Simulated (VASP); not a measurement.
# SmPb2 (P-1) in VASP: single point with PBE

Aim: the single point of SmPb2 with PBE.

Program: VASP 6.6.1. These are calculated values, not measurements. Logs are shortened: lines on timing, memory, paths and dates and some standing lists are left out, and cuts for length are marked.

## (1) The cell of the first run

The typed cell holds 6 atoms: a = 3.498 Å, b = 5.957 Å, c = 8.979 Å, α = 85.92°, β = 88.96°, γ = 88.97°.

## (2) Single point, PBE

INCAR

```
SYSTEM = SmPb2
  ALGO = Normal
  EDIFF = 1E-6
  ENCUT = 500
  GGA = PE
  GGA_COMPAT = .FALSE.
  ISIF = 2
  ISMEAR = 0
  LASPH = .TRUE.
  LCHARG = .FALSE.
  LMAXMIX = 6
  LREAL = .FALSE.
  LWAVE = .FALSE.
  NBANDS = 48
  NELM = 200
  PREC = Accurate
  SIGMA = 0.1
```

KPOINTS

```
k-points
0
G
  6 4 2
  0 0 0
```

POSCAR

```
SmPb2
1.0
    3.4984022056      0.0000000000      0.0000000000
    0.1072587644      5.9561654823      0.0000000000
    0.1633238292      0.6361937449      8.9546408613
Sm Pb
2 4
Direct
    0.0000000000      0.5000000000      0.5000000000
    0.0000000000      0.0000000000      0.0000000000
    0.5404716776      0.4513809576      0.1715607761
    0.5182215691      0.0616513462      0.6709776239
    0.4817784309      0.9383486538      0.3290223761
    0.4595283224      0.5486190424      0.8284392239
```

Potentials or basis: VASP PAW PBE potentials, release 64 (Sm_3, Pb_d), 4f in core.

Launch:

```sh
cat potpaw_PBE.64/Sm_3/POTCAR potpaw_PBE.64/Pb_d/POTCAR > POTCAR
mpirun -np 1 vasp_std > vasp.out
```

OUTCAR:

```text
SYSTEM = SmPb2
   EDIFF = 1E-6
   ENCUT = 500
   GGA = PE
   ISIF = 2
   ISMEAR = 0
   LASPH = .TRUE.
   LREAL = .FALSE.
   NELM = 200
   PREC = Accurate

 ion  position               nearest neighbor table
   1  0.000  0.500  0.500-   4 3.39   5 3.39   3 3.42   6 3.42   4 3.44   5 3.44   3 3.50   6 3.50

   2  0.000  0.000  0.000-   4 3.42   5 3.42   4 3.44   5 3.44   6 3.54   3 3.54   3 3.75   6 3.75
                             6 3.88   3 3.88   3 3.97   6 3.97
   3  0.540  0.451  0.172-   6 3.11   5 3.28   5 3.32   1 3.42   1 3.50   2 3.54   2 3.75   2 3.88
                             2 3.97
   4  0.518  0.062  0.671-   5 3.21   6 3.28   6 3.32   1 3.39   2 3.42   1 3.44   2 3.44
   5  0.482  0.938  0.329-   4 3.21   3 3.28   3 3.32   1 3.39   2 3.42   1 3.44   2 3.44
   6  0.460  0.549  0.828-   3 3.11   4 3.28   4 3.32   1 3.42   1 3.50   2 3.54   2 3.75   2 3.88
                             2 3.97

  LATTYP: Found a triclinic cell.
 ALAT       =     8.9786975731
 B/A-ratio  =     0.6634738630
 C/A-ratio  =     0.3896335941
 COS(alpha) =     0.0180051037
 COS(beta)  =     0.0181901471
 COS(gamma) =     0.0711719347

  Lattice vectors:

 A1 = (  -0.1633238292,  -0.6361937449,  -8.9546408613)
 A2 = (  -0.1072587644,  -5.9561654823,   0.0000000000)
 A3 = (  -3.4984022056,   0.0000000000,   0.0000000000)

Analysis of symmetry for initial positions (statically):
=====================================================================
 Subroutine PRICEL returns:
 Original cell was already a primitive cell.

 Routine SETGRP: Setting up the symmetry group for a
 triclinic supercell.

 Subroutine GETGRP returns: Found  2 space group operations
 (whereof  2 operations were pure point group operations)
 out of a pool of  2 trial point group operations.

The static configuration has the point symmetry S_2 .

Analysis of symmetry for dynamics (positions and initial velocities):
=====================================================================
 Subroutine PRICEL returns:
 Original cell was already a primitive cell.

 Routine SETGRP: Setting up the symmetry group for a
 triclinic supercell.

 Subroutine GETGRP returns: Found  2 space group operations
 (whereof  2 operations were pure point group operations)
 out of a pool of  2 trial point group operations.

The dynamic configuration has the point symmetry S_2 .

 Subroutine INISYM returns: Found  2 space group operations
 (whereof  2 operations are pure point group operations),
 and found     1 'primitive' translations

----------------------------------------------------------------------------------------

                                     Primitive cell

  volume of cell :     186.5884

  direct lattice vectors                    reciprocal lattice vectors
     3.498402206  0.000000000  0.000000000     0.285844777 -0.005147499 -0.004847817
     0.107258764  5.956165482  0.000000000     0.000000000  0.167893253 -0.011928188
     0.163323829  0.636193745  8.954640861     0.000000000  0.000000000  0.111673937

  length of vectors
     3.498402206  5.957131163  8.978697573     0.285932221  0.168316447  0.111673937

  position of ions in fractional coordinates (direct lattice)
     0.000000000  0.500000000  0.500000000
     0.000000000  0.000000000  0.000000000
     0.540471678  0.451380958  0.171560776
     0.518221569  0.061651346  0.670977624
     0.481778431  0.938348654  0.329022376
     0.459528322  0.548619042  0.828439224

  ion indices of the primitive-cell ions
   primitive index   ion index
                 1           1
                 2           2
                 3           3
                 4           4
                 5           5
                 6           6

----------------------------------------------------------------------------------------

 KPOINTS: k-points

Automatic generation of k-mesh.
 Grid dimensions read from file:
 generate k-points for:    6    4    2

 Generating k-lattice:

  Cartesian coordinates                     Fractional coordinates (reciprocal lattice)
     0.047640796 -0.000857917 -0.000807969     0.166666667  0.000000000  0.000000000
     0.000000000  0.041973313 -0.002982047     0.000000000  0.250000000  0.000000000
     0.000000000  0.000000000  0.055836969     0.000000000  0.000000000  0.500000000

  Length of vectors
     0.047655370  0.042079112  0.055836969

  Shift w.r.t. Gamma in fractional coordinates (k-lattice)
     0.000000000  0.000000000  0.000000000

 Subroutine IBZKPT returns following result:
 ===========================================

 Found     28 irreducible k-points:

 Following reciprocal coordinates:
            Coordinates               Weight
  0.000000  0.000000  0.000000      1.000000
  0.166667  0.000000  0.000000      2.000000
  0.333333  0.000000  0.000000      2.000000
  0.500000  0.000000  0.000000      1.000000
  0.000000  0.250000  0.000000      2.000000
  0.166667  0.250000  0.000000      2.000000
[... 16 lines left out ...]
 -0.333333  0.250000  0.500000      2.000000
 -0.166667  0.250000  0.500000      2.000000
 [... further k-points ...]
   k-points           NKPTS =     28   k-points in BZ     NKDIM =     28   number of bands    NBANDS=     48
   number of dos      NEDOS =    301   number of ions     NIONS =      6
   total plane-waves  NPLWV =  94080
   dimension x,y,z NGX =    28 NGY =   48 NGZ =   70
   dimension x,y,z NGXF=    56 NGYF=   96 NGZF=  140
   ions per type =               2   4
   NGX,Y,Z   is equivalent  to a cutoff of  13.31, 13.40, 12.96 a.u.
   NGXF,Y,Z  is equivalent  to a cutoff of  26.61, 26.79, 25.92 a.u.
 SYSTEM =  SmPb2
   PREC   = accura    normal or accurate (medium, high low for compatibility)
   ISTART =      0    job   : 0-new  1-cont  2-samecut
   ICHARG =      2    charge: 1-file 2-atom 10-const
   ISPIN  =      1    spin polarized calculation?
   LNONCOLLINEAR =      F non collinear calculations
   LSORBIT =      F    spin-orbit coupling
   LASPH  =      T    aspherical Exc in radial PAW
   ENCUT  =  500.0 eV  36.75 Ry    6.06 a.u.   6.38 10.86 16.37*2*pi/ulx,y,z
   NELM   =    200;   NELMIN=  2; NELMDL= -5     # of ELM steps
   EDIFF  = 0.1E-05   stopping-criterion for ELM
   LREAL  =      F    real-space projection
   EDIFFG = 0.1E-04   stopping-criterion for IOM
   NSW    =      0    number of steps for IOM
   IBRION =     -1    ionic relax: 0-MD 1-quasi-New 2-CG
   NFREE  =      0    steps in history (QN), initial steepest desc. (CG)
   ISIF   =      2    stress and relaxation
   ISYM   =      2    0-nonsym 1-usesym 2-fastsym
   POTIM  = 0.5000    time-step for ionic-motion
   TEBEG  =    0.0;   TEEND  =   0.0 temperature during run
   PSTRESS=    0.0 pullay stress
   NELECT =      78.0000    total number of electrons
   NUPDOWN=      -1.0000    fix difference up-down
   EMIN   =  10.00;   EMAX   =-10.00  energy-range for DOS
   EFERMI =   0.00;   METHOD = LEGACY
   ISMEAR =     0;   SIGMA  =   0.10  broadening in eV -4-tet -1-fermi 0-gaus
   EFERMI_NEDOS =   21; number of points for ismear=-14 and -15
   IALGO  =     38    algorithm
   IMIX   =      4    mixing-type and parameters
     AMIX     =   0.40;   BMIX     =  1.00
     AMIX_MAG =   1.60;   BMIX_MAG =  1.00
  volume/ion in A,a.u.               =      31.10       209.86
  Fermi-wavevector in a.u.,A,eV,Ry     =   1.224085  2.313185 20.386744  1.498383
  Thomas-Fermi vector in A             =   2.359172
   LORBIT       =      0    0 simple, 1 ext, 2 COOP (PROOUT), +10 PAW based schemes
   GGA     = PE    functional components
   LHFCALC =     F    Hartree Fock is set to
   AEXX    =    0.0000 exact exchange contribution
   IVDW    =     0    specifies the selected vdW correction
   LEPSILON=     F    determine dielectric tensor
   LRPA    =     F    only Hartree local field effects (RPA)
 non-spin polarized calculation
 Gauss-broadening in eV      SIGMA  =   0.10
  energy-cutoff  :      500.00
  volume of cell :      186.59
 maximum number of plane-waves:      4759
 NGX is ok and might be reduce to    28
   NGX = 13   NGY = 21   NGZ = 33

 number of electron      78.0000002 magnetization

 Free energy of the ion-electron system (eV)
  ---------------------------------------------------
  ext. energy  EPLUGINS =         0.00000000
  ---------------------------------------------------
  free energy    TOTEN  =       -25.11284995 eV

  energy without entropy =      -25.09820641  energy(sigma->0) =      -25.10552818

 E-fermi :   6.0001     XC(G=0): -10.0504

 val. band max:        5.9748077115   @ k =   0.0000   0.2500   0.0000
 cond. band min:       6.0376028831   @ k =   0.0000   0.5000   0.0000
 fundamental gap:      0.0627951716
 Fermi energy:         6.0001155877

 k-point     1 :       0.0000    0.0000    0.0000
  band No.  band energies     occupation
      1     -35.8313      2.00000
      2     -35.7926      2.00000
      3     -15.2952      2.00000
      4     -15.2928      2.00000
      5     -15.2809      2.00000
      6     -15.2448      2.00000
[... 40 lines left out ...]
     47       9.1795      0.00000
     48       9.2558      0.00000

 k-point     2 :       0.1667    0.0000    0.0000
  band No.  band energies     occupation
      1     -35.8198      2.00000
      2     -35.7810      2.00000
      3     -15.2760      2.00000
      4     -15.2733      2.00000
      5     -15.2600      2.00000
      6     -15.2249      2.00000
[... 40 lines left out ...]
     47       9.2759      0.00000
     48       9.3745      0.00000

 k-point     3 :       0.3333    0.0000    0.0000
  band No.  band energies     occupation
      1     -35.7968      2.00000
      2     -35.7578      2.00000
      3     -15.3008      2.00000
      4     -15.2769      2.00000
      5     -15.2375      2.00000
      6     -15.2322      2.00000
[... 1060 lines left out ...]
     47       8.5750      0.00000
     48       8.8701      0.00000

 k-point    24 :      -0.1667    0.2500    0.5000
  band No.  band energies     occupation
      1     -35.8198      2.00000
      2     -35.7810      2.00000
      3     -15.2773      2.00000
      4     -15.2738      2.00000
      5     -15.2593      2.00000
      6     -15.2264      2.00000
[... 40 lines left out ...]
     47       8.9862      0.00000
     48       9.1081      0.00000

 [... further k-points ...]

------------------------ aborting loop because EDIFF is reached ----------------------------------------

  FORCE on cell =-STRESS in cart. coord.  units (eV):
  Direction    XX          YY          ZZ          XY          YZ          ZX
  --------------------------------------------------------------------------------------
  -------------------------------------------------------------------------------------
  Total       -0.0256530     -0.0215778      0.2456698     -0.1598135     -0.1774907     -0.1331958
  in kB       -0.2202742     -0.1852816      2.1094910     -1.3722693     -1.5240583     -1.1437117
  external PRESSURE =       0.5679784 kB  Pullay stress =       0.0000000 kB

 VOLUME and BASIS-vectors are now :
 -----------------------------------------------------------------------------
  energy-cutoff  :      500.00
  volume of cell :      186.59
      direct lattice vectors                 reciprocal lattice vectors
     3.498402206  0.000000000  0.000000000     0.285844777 -0.005147499 -0.004847817
     0.107258764  5.956165482  0.000000000     0.000000000  0.167893253 -0.011928188
     0.163323829  0.636193745  8.954640861     0.000000000  0.000000000  0.111673937

 POSITION                                       TOTAL-FORCE (eV/Angst)
 -----------------------------------------------------------------------------------
      0.13529      3.29618      4.47732         0.000000      0.000000      0.000000
      0.00000      0.00000      0.00000         0.000000      0.000000      0.000000
      1.96722      2.79765      1.53627        -0.023401     -0.013716      0.032940
      1.92915      0.79408      6.00836         0.017532     -0.004300     -0.004764
      1.83984      5.79828      2.94628        -0.017532      0.004300      0.004764
      1.80176      3.79471      7.41838         0.023401      0.013716     -0.032940
 -----------------------------------------------------------------------------------
    total drift:                                0.000000      0.000000     -0.000000

  FREE ENERGIE OF THE ION-ELECTRON SYSTEM (eV)
  ---------------------------------------------------
  free  energy   TOTEN  =       -25.1128499468 eV

  energy  without entropy=      -25.0982064067  energy(sigma->0) =      -25.10552818
```

It took 1.8 min on 1 thread of Intel Xeon 6975P-C (Granite Rapids), shared host; peak memory 0.39 GiB.

Results:

```
Free energy            : -25.1128 eV
Pressure               : 0.1 GPa
Largest force          : 0.043 eV/Å
Band gap on the k mesh : zero (bands 39 and 40 overlap by 1.99 eV)
```

Forces in eV/Å, atoms in the order of the input:
```
Sm   0.000  0.000  0.000
Sm   0.000  0.000  0.000
Pb  -0.023 -0.014  0.033
Pb   0.018 -0.004 -0.005
Pb  -0.018  0.004  0.005
Pb   0.023  0.014 -0.033
```

Stress tensor (GPa, compression positive):
```
-0.02 -0.14 -0.11
-0.14 -0.02 -0.15
-0.11 -0.15  0.21
```

Levels at points of the mesh, in eV from the Fermi level:
```csv
k point,band 35,band 36,band 37,band 38,band 39,band 40,band 41,band 42,band 43,band 44
"(0.00, 0.00, 0.00)",-3.10,-2.68,-0.95,-0.06,0.28,0.82,1.02,1.95,2.54,2.60
"(0.50, 0.00, 0.00)",-2.65,-2.59,-1.08,-0.92,-0.63,-0.59,-0.33,-0.15,0.73,1.04
"(0.00, 0.50, 0.00)",-1.23,-0.82,-0.40,-0.36,0.04,0.53,0.99,1.12,2.28,2.51
"(0.50, 0.50, 0.00)",-2.26,-2.12,-1.93,-1.89,-0.54,-0.42,0.69,0.82,1.22,1.40
"(0.00, 0.00, 0.50)",-2.43,-2.42,-0.99,-0.69,0.27,0.28,1.10,1.33,2.17,2.22
"(0.50, 0.00, 0.50)",-2.35,-2.25,-1.80,-1.70,-1.62,-1.49,1.12,1.18,1.22,1.26
"(0.00, 0.50, 0.50)",-2.47,-2.39,-0.45,-0.32,0.42,0.83,1.52,1.64,1.95,1.95
"(0.50, 0.50, 0.50)",-2.76,-2.70,-2.51,-2.37,-0.23,0.38,0.58,0.99,1.25,1.50
```

Caveat: spin-orbit coupling is left out, which moves the levels of the heavy elements; the 4f electrons are frozen in the core, so they carry no moment and show no levels. Spin polarisation is off, so any magnetic state and its effect on volume and gap are missing.
